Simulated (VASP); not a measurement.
**CmC: single point with PBE**

CmC:

```xyz
4
Lattice="3.9152 0.0000 0.0000 -1.9576 3.3906 0.0000 0.0000 0.0000 5.4568" Properties=species:S:1:pos:R:3 pbc="T T T"
Cm    0.0000    2.2604    1.3642
Cm    1.9576    1.1302    4.0926
C     0.0000    0.0000    0.0000
C     0.0000    0.0000    2.7284
```

```json
{
  "Program": "VASP 6.6.1",
  "Task": "single point",
  "Functional": "PBE",
  "Potentials or basis": "VASP PAW PBE potentials, release 64 (Cm, C)",
  "Cutoff": "520 eV",
  "k mesh": "6 × 6 × 4",
  "Occupations": "gaussian, width 0.05 eV",
  "Spin": "collinear spin",
  "Starting moments": "[6.0, 6.0, 0.0, 0.0] μB",
  "Dipole correction": "no",
  "Further INCAR settings": "ALGO = Normal; EDIFF = 1e-06; NBANDS = 34"
}
```

- Pressure: -8.7 GPa
- Net moment: 13.56 μB per cell
- Site moments: Cm +6.68; C -0.19 μB
- Valence electrons inside the program's atomic spheres: Cm 16.19; C 2.21

Stress tensor (GPa, compression positive):
```
-12.91   0.00   0.00
  0.00 -12.91   0.00
  0.00   0.00  -0.33
```

Levels at points of the mesh, in eV from the Fermi level:
Spin up:
```
           k point  band 26  band 27  band 28  band 29  band 30  band 31  band 32  band 33
(0.00, 0.00, 0.00)    -1.09    -1.09     1.03     1.03     1.82     2.72     2.72     2.80
(0.50, 0.00, 0.00)    -1.51    -1.30    -0.42    -0.31     0.63     3.26     4.04     4.90
(0.00, 0.00, 0.50)    -0.86    -0.86    -0.86    -0.24    -0.24     3.73     3.73     5.03
(0.50, 0.00, 0.50)    -1.43    -0.63    -0.63    -0.16    -0.16     2.78     2.78     5.04
```
Spin down:
```csv
k point,band 13,band 14,band 15,band 16,band 17,band 18
"(0.00, 0.00, 0.00)",-1.64,-1.07,-1.07,0.67,0.99,1.25
"(0.50, 0.00, 0.00)",-1.56,-0.41,-0.38,1.02,1.52,1.65
"(0.00, 0.00, 0.50)",-1.48,-1.48,-1.17,-1.17,1.35,1.35
"(0.50, 0.00, 0.50)",-0.98,-0.98,-0.68,-0.68,1.47,1.47
```

Wall time 110 s on 1 thread of Intel(R) Xeon(R) 6975P-C (Granite Rapids), on a shared host, peak memory 0.27 GiB.

Caveat: the magnetic or orbital state may not be the lowest; the stress differs along the axes, from -13 to -0 GPa; spin-orbit coupling is left out, which moves the levels of the heavy elements.
